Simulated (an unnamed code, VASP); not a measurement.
**MgTe5: VASP beside the unnamed code**

The input INCAR:

```
ALGO = Normal
EDIFF = 1E-6
EDIFFG = -0.04
ENCUT = 600
GGA = PE
IBRION = 2
ISIF = 3
ISMEAR = 0
LASPH = T
LCHARG = F
LREAL = F
LWAVE = F
NELM = 80
NSW = 90
PREC = Accurate
SIGMA = 0.1
```

The input KPOINTS:

```
k-points
0
Gamma
  3 3 4
```

The input POSCAR:

```
MgTe5
1.0
    6.5152028000      0.0000000000      0.0000000000
   -3.2576014000      5.6423311300      0.0000000000
    0.0000000000      0.0000000000      5.9737585600
Mg Te
1 5
Direct
    0.0000000000      0.0000000000      0.0000000000
    0.3130345300      0.0000000000      0.5000000000
    0.6869654700      0.6869654700      0.5000000000
    0.0000000000      0.3130345300      0.5000000000
    0.3333333300      0.6666666700      0.0000000000
    0.6666666700      0.3333333300      0.0000000000
```

Input for the unnamed code:

```yaml
crystal:
  lattice:
    - [6.5152028, 0.0, 0.0]
    - [-3.2576014, 5.64233113, 0.0]
    - [0.0, 0.0, 5.97375856]
  atoms:
    - { symbol: Mg, position: [0.0, 0.0, 0.0] }
    - { symbol: Te, position: [0.31303453, 0.0, 0.5] }
    - { symbol: Te, position: [0.68696547, 0.68696547, 0.5] }
    - { symbol: Te, position: [0.0, 0.31303453, 0.5] }
    - { symbol: Te, position: [0.33333333, 0.66666667, 0.0] }
    - { symbol: Te, position: [0.66666667, 0.33333333, 0.0] }
basis:
  ecutwfc: 420
kpoints:
  mp_grid: { grid: [3, 3, 4] }
hamiltonian:
  xc: pbe
scf:
  occupations: { method: gaussian, width: 0.1 }
  lower_state_search: "off"
output:
  forces: true
  stress: true
  eigenvalues: true
relax:
  adjacent_minimum: "off"
  f_tol: 0.04
  max_steps: 70
  cell: { stress_tol: 0.4 }
```

Change from the starting cell: species swapped into the Mg5Pd type (P-62m, No. 189).

Alike in both runs: task relaxation of cell and atoms; functional PBE; k mesh 3 × 3 × 4; occupations gaussian, width 0.1 eV; no spin polarisation.

```csv
,VASP,unnamed code
version,VASP 6.6.1,unnamed code
potentials or method,"VASP PAW PBE potentials, release 64 (Mg, Te), cutoff 600 eV","scalar-relativistic, plane waves, PAW"
valence electrons in the cell,32,90
```

```tsv
	VASP	unnamed code	unnamed code less VASP
gap on the k mesh at the Fermi level, each at its own relaxed structure (eV)	none	none	-
relaxed volume (Å³/atom)	30.58	30.56	-0.014
relaxed cell length with the largest relative difference (Å)	7.149	7.147	-0.0019
```

A gap of «none» marks a metal or a gap that the smearing closes. VASP's potentials hold 32 valence electrons a cell and the unnamed code's 90, so a difference there can come from the potentials and not from the codes.

The k mesh is coarse, so the values compare programs but aren't converged. Neither program's run includes spin-orbit coupling. Noted on VASP's run: the volume moved by over 15 %.

Run times:

|  | VASP | unnamed code |
| --- | --- | --- |
| wall time | not given | 107 s |
| run on | 1 core | 1 thread |
| processor | AMD EPYC 9R45 (Zen 5) | Arm Neoverse V1 |
| launch command | `mpirun -np 1 vasp_std > vasp.out` | `dft run input.yaml --threads 1 --pin off --max-ram 2560MiB --backend cpu --events-out ev --progress --plain --runs-dir out` |

Each run was timed once on a shared host, so it is rough. The unnamed code's time covers its whole relaxation, of 11 steps. The unnamed code was a development build. These times show the scale of the cost.
